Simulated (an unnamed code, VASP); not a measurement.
## Two plane-wave programs on HfO2

Contents of INCAR:

```
SYSTEM = HfO2
  PREC = Accurate
  ENCUT = 600
  EDIFF = 1E-7
  ISMEAR = 0
  SIGMA = 0.05
  LREAL = .False.
  LASPH = .True.
  NELM = 60
  ALGO = Normal
  ISIF = 3
  LWAVE = .False.
  LCHARG = .False.
  GGA = PE
  IBRION = 2
  NSW = 100
  EDIFFG = -0.01
```

File KPOINTS:

```
regular mesh
0
Gamma
  6 6 4
  0 0 0
```

The input POSCAR:

```
HfO2
1.0
    0.0000000000     -2.5488057608     -2.5488057608
    0.0000000000      2.5488057608     -2.5488057608
    5.0976115216      0.0000000000      0.0000000000
Hf O
2 4
Direct
   -0.1036966318     -0.0384828814      0.0690420972
    0.6036966318      0.5384828814      0.4309579028
    0.0071332601      0.4554196321      0.7779763076
    0.4928667399      0.0445803679      0.2220236924
   -0.0637386521      0.4229369462      0.2667603780
    0.5637386521      0.0770630538      0.7332396220
```

Input for the unnamed code:

```yaml
crystal:
  lattice:
    - [0.0, -2.5488057608, -2.5488057608]
    - [0.0, 2.5488057608, -2.5488057608]
    - [5.0976115216, 0.0, 0.0]
  atoms:
    - { symbol: Hf, position: [-0.1036966318, -0.0384828814, 0.0690420972] }
    - { symbol: Hf, position: [0.6036966318, 0.5384828814, 0.4309579028] }
    - { symbol: O, position: [0.0071332601, 0.4554196321, 0.7779763076] }
    - { symbol: O, position: [0.4928667399, 0.0445803679, 0.2220236924] }
    - { symbol: O, position: [-0.0637386521, 0.4229369462, 0.266760378] }
    - { symbol: O, position: [0.5637386521, 0.0770630538, 0.733239622] }
basis:
  ecutwfc: 420
kpoints:
  mp_grid: { grid: [6, 6, 4] }
hamiltonian:
  xc: pbe
scf:
  occupations: { method: gaussian, width: 0.05 }
output:
  forces: true
  stress: true
  eigenvalues: true
relax:
  adjacent_minimum: "off"
  f_tol: 0.01
  max_steps: 80
  cell: { stress_tol: 0.1 }
```

Alike in both runs: task relaxation of cell and atoms; functional PBE; k mesh 6 × 6 × 4; occupations gaussian, width 0.05 eV; no spin polarisation.

|  | VASP | unnamed code |
| --- | --- | --- |
| version | VASP 6.6.1 | unnamed code |
| potentials or method | VASP PAW PBE potentials, release 64 (Hf_pv, O) | scalar-relativistic, plane waves, PAW |
| plane-wave cutoff (eV) | 600 | 420 |
| valence electrons in the cell | 44 | 76 |

The unnamed code gave:

| Item | Value |
| --- | --- |
| gap on the k mesh at the Fermi level, each at its own relaxed structure (eV) | 4.87 |
| relaxed volume (Å³/atom) | 11.90 |
| relaxed length of the cell vector where the two differ most in proportion (Å) | 3.861 |

Problem. Which values does VASP return?

Solution. gap on the k mesh at the Fermi level, each at its own relaxed structure (eV): 4.69; relaxed volume (Å³/atom): 11.21; relaxed length of the cell vector where the two differ most in proportion (Å): 3.587.

One of these differences is far larger than is usual between the two programs; its cause wasn't traced. VASP's potentials hold 44 valence electrons a cell and the unnamed code's 76, so a difference there can come from the potentials and not from the codes.

Spin-orbit coupling is off throughout.

Run times:

- unnamed code: 225 s of wall time on 2 threads of an Arm Neoverse V2, started by `dft run input.yaml --threads 2 --pin off --max-ram 5120MiB --backend cpu --events-out ev --progress --plain --runs-dir out`.

Each run was timed once on a shared host, so it is rough. The unnamed code's time covers its whole relaxation, of 19 steps. The unnamed code was a development build. These times show the scale of the cost.
